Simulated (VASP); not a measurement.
# SiO2 (Cc) in VASP: single point with PBE

Aim: the single point of SiO2 with PBE.

Everything below comes from runs of VASP 6.6.1. Logs are shortened: lines on timing, memory, paths and dates and some standing lists are left out, and cuts for length are marked.

### 1 The cell of the first run

The structure is monoclinic, space group Cc (No. 9). Conventional cell: a = 8.742 Å, b = 5.146 Å, c = 8.833 Å, α = 90.00°, β = 108.93°, γ = 90.00°. Within 2.2 Å of Si (site symmetry 1) lie 4 O at 1.62 to 1.63 Å. Within 2.2 Å of Si (site symmetry 1) lie 4 O at 1.62 to 1.63 Å. O (site symmetry 1) has 2 Si at 1.63 Å within 2.2 Å. O (site symmetry 1) has 2 Si at 1.62 Å within 2.2 Å. Within 2.2 Å of O (site symmetry 1) lie 2 Si at 1.63 Å. Within 2.2 Å of O (site symmetry 1) lie 2 Si at 1.62 Å.

### 2 Single point, PBE

File INCAR:

```
SYSTEM = SiO2
ALGO = Normal
EDIFF = 1E-6
ENCUT = 520
GGA = PE
ISIF = 2
ISMEAR = 0
LASPH = .TRUE.
LCHARG = .TRUE.
LELF = .TRUE.
LREAL = .FALSE.
LVHAR = .TRUE.
LWAVE = .FALSE.
NBANDS = 44
NELM = 60
PREC = Accurate
SIGMA = 0.02
```

File KPOINTS:

```
k-points
0
G
  6 6 4
  0 0 0
```

File POSCAR:

```
SiO2
1.0
    4.3711138001     -2.5728838969      0.0009338792
    4.3711138001      2.5728838969      0.0009338792
   -2.8665798355      0.0000000000      8.3546568893
Si O
4 8
Direct
    0.8499990144      0.4003454386      0.1253466947
    0.4003454386      0.8499990144      0.6253466947
    0.4792996800      0.0202842956      0.0001545324
    0.0202842956      0.4792996800      0.5001545324
    0.5746263242      0.6985686806      0.0525126928
    0.2537945202      0.1295986340      0.5261308156
    0.7163693935      0.1578707631      0.1088652959
    0.1578707631      0.7163693935      0.6088652959
    0.1295986340      0.2537945202      0.0261308156
    0.6985686806      0.5746263242      0.5525126928
    0.9707281877      0.4982601337      0.3130135430
    0.4982601337      0.9707281877      0.8130135430
```

Potentials or basis: VASP PAW PBE potentials, release 64 (Si, O).

Run with:

```sh
$ cat potpaw_PBE.64/Si/POTCAR potpaw_PBE.64/O/POTCAR > POTCAR
$ mpirun -np 1 vasp_std > vasp.out
```

OUTCAR:

```text
SYSTEM = SiO2
   EDIFF = 1E-6
   ENCUT = 520
   GGA = PE
   ISIF = 2
   ISMEAR = 0
   LASPH = .TRUE.
   LREAL = .FALSE.
   NELM = 60
   PREC = Accurate

 ion  position               nearest neighbor table
   1  0.850  0.400  0.125-  11 1.62   9 1.62   5 1.63   7 1.63   3 3.10   3 3.11   4 3.14
   2  0.400  0.850  0.625-  12 1.62   6 1.62  10 1.63   8 1.63   4 3.10   4 3.11   3 3.14
   3  0.479  0.020  0.000-   9 1.62  12 1.62   5 1.63   7 1.63   1 3.10   1 3.11   2 3.14
   4  0.020  0.479  0.500-   6 1.62  11 1.62  10 1.63   8 1.63   2 3.10   2 3.11   1 3.14
   5  0.575  0.699  0.053-   3 1.63   1 1.63
   6  0.254  0.130  0.526-   4 1.62   2 1.62
   7  0.716  0.158  0.109-   1 1.63   3 1.63
   8  0.158  0.716  0.609-   2 1.63   4 1.63
   9  0.130  0.254  0.026-   3 1.62   1 1.62
  10  0.699  0.575  0.553-   4 1.63   2 1.63
  11  0.971  0.498  0.313-   1 1.62   4 1.62
  12  0.498  0.971  0.813-   2 1.62   3 1.62

  LATTYP: Found a base centered monoclinic cell.
 ALAT       =     8.7422277997
 B/A-ratio  =     0.5886105821
 C/A-ratio  =     1.0103552337
 COS(beta)  =    -0.3243376067

  Lattice vectors:

 A1 = (   4.3711138001,  -2.5728838969,   0.0009338792)
 A2 = (   4.3711138001,   2.5728838969,   0.0009338792)
 A3 = (  -2.8665798355,   0.0000000000,   8.3546568893)

Analysis of symmetry for initial positions (statically):
=====================================================================
 Subroutine PRICEL returns:
 Original cell was already a primitive cell.

 Routine SETGRP: Setting up the symmetry group for a
 base centered monoclinic supercell.

 Subroutine GETGRP returns: Found  2 space group operations
 (whereof  1 operations were pure point group operations)
 out of a pool of  4 trial point group operations.

The static configuration has the point symmetry C_1 .
 The point group associated with its full space group is C_1h.

Analysis of symmetry for dynamics (positions and initial velocities):
=====================================================================
 Subroutine PRICEL returns:
 Original cell was already a primitive cell.

 Routine SETGRP: Setting up the symmetry group for a
 base centered monoclinic supercell.

 Subroutine GETGRP returns: Found  2 space group operations
 (whereof  1 operations were pure point group operations)
 out of a pool of  4 trial point group operations.

The dynamic configuration has the point symmetry C_1 .
 The point group associated with its full space group is C_1h.

 Subroutine INISYM returns: Found  2 space group operations
 (whereof  1 operations are pure point group operations),
 and found     1 'primitive' translations

----------------------------------------------------------------------------------------

                                     Primitive cell

  volume of cell :     187.9329

  direct lattice vectors                    reciprocal lattice vectors
     4.371113800 -2.572883897  0.000933879     0.114378937 -0.194334459  0.039244742
     4.371113800  2.572883897  0.000933879     0.114378937  0.194334459  0.039244742
    -2.866579836  0.000000000  8.354656889    -0.000025570  0.000000000  0.119684951

  length of vectors
     5.072116745  5.072116745  8.832755611     0.228885502  0.228885502  0.119684954

  position of ions in fractional coordinates (direct lattice)
     0.849999014  0.400345439  0.125346695
     0.400345439  0.849999014  0.625346695
     0.479299680  0.020284296  0.000154532
     0.020284296  0.479299680  0.500154532
     0.574626324  0.698568681  0.052512693
     0.253794520  0.129598634  0.526130816
     0.716369394  0.157870763  0.108865296
     0.157870763  0.716369394  0.608865296
     0.129598634  0.253794520  0.026130816
     0.698568681  0.574626324  0.552512693
     0.970728188  0.498260134  0.313013543
     0.498260134  0.970728188  0.813013543

  ion indices of the primitive-cell ions
   primitive index   ion index
                 1           1
                 2           2
                 3           3
                 4           4
                 5           5
                 6           6
                 7           7
                 8           8
                 9           9
                10          10
                11          11
                12          12

----------------------------------------------------------------------------------------

 KPOINTS: k-points

Automatic generation of k-mesh.
 Grid dimensions read from file:
 generate k-points for:    6    6    4

 Generating k-lattice:

  Cartesian coordinates                     Fractional coordinates (reciprocal lattice)
     0.019063156 -0.032389076  0.006540790     0.166666667 -0.000000000  0.000000000
     0.019063156  0.032389076  0.006540790    -0.000000000  0.166666667  0.000000000
    -0.000006393  0.000000000  0.029921238     0.000000000  0.000000000  0.250000000

  Length of vectors
     0.038147584  0.038147584  0.029921238

  Shift w.r.t. Gamma in fractional coordinates (k-lattice)
     0.000000000  0.000000000  0.000000000

 Subroutine IBZKPT returns following result:
 ===========================================

 Found     47 irreducible k-points:

 Following reciprocal coordinates:
            Coordinates               Weight
  0.000000  0.000000  0.000000      1.000000
  0.166667  0.000000 -0.000000      4.000000
  0.333333  0.000000  0.000000      4.000000
  0.500000  0.000000 -0.000000      2.000000
  0.166667  0.166667  0.000000      2.000000
  0.333333  0.166667 -0.000000      4.000000
[... 16 lines left out ...]
 -0.333333  0.166667  0.250000      4.000000
 -0.166667  0.166667  0.250000      4.000000
 [... further k-points ...]
   k-points           NKPTS =     47   k-points in BZ     NKDIM =     47   number of bands    NBANDS=     44
   number of dos      NEDOS =    301   number of ions     NIONS =     12
   total plane-waves  NPLWV = 112000
   dimension x,y,z NGX =    40 NGY =   40 NGZ =   70
   dimension x,y,z NGXF=    80 NGYF=   80 NGZF=  140
   ions per type =               4   8
   NGX,Y,Z   is equivalent  to a cutoff of  13.11, 13.11, 13.18 a.u.
   NGXF,Y,Z  is equivalent  to a cutoff of  26.22, 26.22, 26.35 a.u.
 SYSTEM =  SiO2
   PREC   = accura    normal or accurate (medium, high low for compatibility)
   ISTART =      0    job   : 0-new  1-cont  2-samecut
   ICHARG =      2    charge: 1-file 2-atom 10-const
   ISPIN  =      1    spin polarized calculation?
   LNONCOLLINEAR =      F non collinear calculations
   LSORBIT =      F    spin-orbit coupling
   LASPH  =      T    aspherical Exc in radial PAW
   ENCUT  =  520.0 eV  38.22 Ry    6.18 a.u.   9.43  9.43 16.42*2*pi/ulx,y,z
   NELM   =     60;   NELMIN=  2; NELMDL= -5     # of ELM steps
   EDIFF  = 0.1E-05   stopping-criterion for ELM
   LREAL  =      F    real-space projection
   EDIFFG = 0.1E-04   stopping-criterion for IOM
   NSW    =      0    number of steps for IOM
   IBRION =     -1    ionic relax: 0-MD 1-quasi-New 2-CG
   NFREE  =      0    steps in history (QN), initial steepest desc. (CG)
   ISIF   =      2    stress and relaxation
   ISYM   =      2    0-nonsym 1-usesym 2-fastsym
   POTIM  = 0.5000    time-step for ionic-motion
   TEBEG  =    0.0;   TEEND  =   0.0 temperature during run
   PSTRESS=    0.0 pullay stress
   NELECT =      64.0000    total number of electrons
   NUPDOWN=      -1.0000    fix difference up-down
   EMIN   =  10.00;   EMAX   =-10.00  energy-range for DOS
   EFERMI =   0.00;   METHOD = LEGACY
   ISMEAR =     0;   SIGMA  =   0.02  broadening in eV -4-tet -1-fermi 0-gaus
   EFERMI_NEDOS =   21; number of points for ismear=-14 and -15
   IALGO  =     38    algorithm
   IMIX   =      4    mixing-type and parameters
     AMIX     =   0.40;   BMIX     =  1.00
     AMIX_MAG =   1.60;   BMIX_MAG =  1.00
  volume/ion in A,a.u.               =      15.66       105.69
  Fermi-wavevector in a.u.,A,eV,Ry     =   1.143231  2.160393 17.782496  1.306977
  Thomas-Fermi vector in A             =   2.279927
   LORBIT       =      0    0 simple, 1 ext, 2 COOP (PROOUT), +10 PAW based schemes
   GGA     = PE    functional components
   LHFCALC =     F    Hartree Fock is set to
   AEXX    =    0.0000 exact exchange contribution
   IVDW    =     0    specifies the selected vdW correction
   LEPSILON=     F    determine dielectric tensor
   LRPA    =     F    only Hartree local field effects (RPA)
 non-spin polarized calculation
 Gauss-broadening in eV      SIGMA  =   0.02
  energy-cutoff  :      520.00
  volume of cell :      187.93
 maximum number of plane-waves:      5088
 NGX is ok and might be reduce to    40
   NGX = 19   NGY = 19   NGZ = 33

 number of electron      63.9999995 magnetization

 Free energy of the ion-electron system (eV)
  ---------------------------------------------------
  ext. energy  EPLUGINS =         0.00000000
  ---------------------------------------------------
  free energy    TOTEN  =       -94.97274877 eV

  energy without entropy =      -94.97274877  energy(sigma->0) =      -94.97274877

 E-fermi :  -0.4115     XC(G=0):  -7.9598

 val. band max:       -0.5222121244   @ k =   0.5000   0.5000  -0.0000
 cond. band min:       5.0385393517   @ k =   0.0000   0.0000   0.0000
 fundamental gap:      5.5607514761
 Fermi energy:        -0.4115278345

 k-point     1 :       0.0000    0.0000    0.0000
  band No.  band energies     occupation
      1     -19.7854      2.00000
      2     -19.3686      2.00000
      3     -18.4119      2.00000
      4     -17.8063      2.00000
      5     -17.8001      2.00000
      6     -17.7894      2.00000
[... 36 lines left out ...]
     43      10.5209      0.00000
     44      10.7433      0.00000
[... 1040 lines left out ...]
      4     -18.1592      2.00000
      5     -17.8083      2.00000
      6     -17.8027      2.00000
[... 36 lines left out ...]
     43      10.5591      0.00000
     44      10.7778      0.00000

 [... further k-points ...]

------------------------ aborting loop because EDIFF is reached ----------------------------------------

  FORCE on cell =-STRESS in cart. coord.  units (eV):
  Direction    XX          YY          ZZ          XY          YZ          ZX
  --------------------------------------------------------------------------------------
  -------------------------------------------------------------------------------------
  Total        0.0672190      0.0916901      0.0647090      0.0000000      0.0000000      0.0061351
  in kB        0.5730596      0.7816827      0.5516615      0.0000000      0.0000000      0.0523029
  external PRESSURE =       0.6354679 kB  Pullay stress =       0.0000000 kB

 VOLUME and BASIS-vectors are now :
 -----------------------------------------------------------------------------
  energy-cutoff  :      520.00
  volume of cell :      187.93
      direct lattice vectors                 reciprocal lattice vectors
     4.371113800 -2.572883897  0.000933879     0.114378937 -0.194334459  0.039244742
     4.371113800  2.572883897  0.000933879     0.114378937  0.194334459  0.039244742
    -2.866579836  0.000000000  8.354656889    -0.000025570  0.000000000  0.119684951

 POSITION                                       TOTAL-FORCE (eV/Angst)
 -----------------------------------------------------------------------------------
      5.10608     -1.15691      1.04840         0.003562      0.004296      0.002142
      3.67279      1.15691      5.22572         0.003562     -0.004296      0.002142
      2.18330     -1.18099      0.00176        -0.002726      0.008394     -0.005092
      0.75001      1.18099      4.17909        -0.002726     -0.008394     -0.005092
      5.41475      0.31889      0.43991         0.003450     -0.001903     -0.000347
      0.16766     -0.31954      4.39600        -0.000643      0.002620      0.004874
      3.50933     -1.43695      0.91035         0.001313      0.000373     -0.001154
      2.07604      1.43695      5.08768         0.001313     -0.000373     -0.001154
      1.60095      0.31954      0.21867        -0.000643     -0.002620      0.004874
      3.98146     -0.31889      4.61724         0.003450      0.001903     -0.000347
      5.52384     -1.21561      2.61649        -0.004957     -0.000869     -0.000423
      4.09055      1.21561      6.79382        -0.004957      0.000869     -0.000423
 -----------------------------------------------------------------------------------
    total drift:                                0.000345     -0.000000     -0.000678

  FREE ENERGIE OF THE ION-ELECTRON SYSTEM (eV)
  ---------------------------------------------------
  free  energy   TOTEN  =       -94.9727487666 eV

  energy  without entropy=      -94.9727487666  energy(sigma->0) =      -94.97274877
```

It took 3.6 min on 1 thread of Intel Xeon 6975P-C (Granite Rapids), shared host; peak memory 0.48 GiB.

Results:

| Item | Value |
| --- | --- |
| Free energy | -94.9727 eV |
| Pressure | 0.1 GPa |
| Largest force | 0.010 eV/Å |
| Band gap on the k mesh | 5.56 eV (least direct gap 5.60 eV) |

Forces in eV/Å, atoms in the order of the input:
```
Si   0.004  0.004  0.002
Si   0.004 -0.004  0.002
Si  -0.003  0.008 -0.005
Si  -0.003 -0.008 -0.005
O    0.003 -0.002  0.000
O   -0.001  0.003  0.005
O    0.001  0.000 -0.001
O    0.001  0.000 -0.001
O   -0.001 -0.003  0.005
O    0.003  0.002  0.000
O   -0.005 -0.001  0.000
O   -0.005  0.001  0.000
```

A k mesh can miss the band edges.
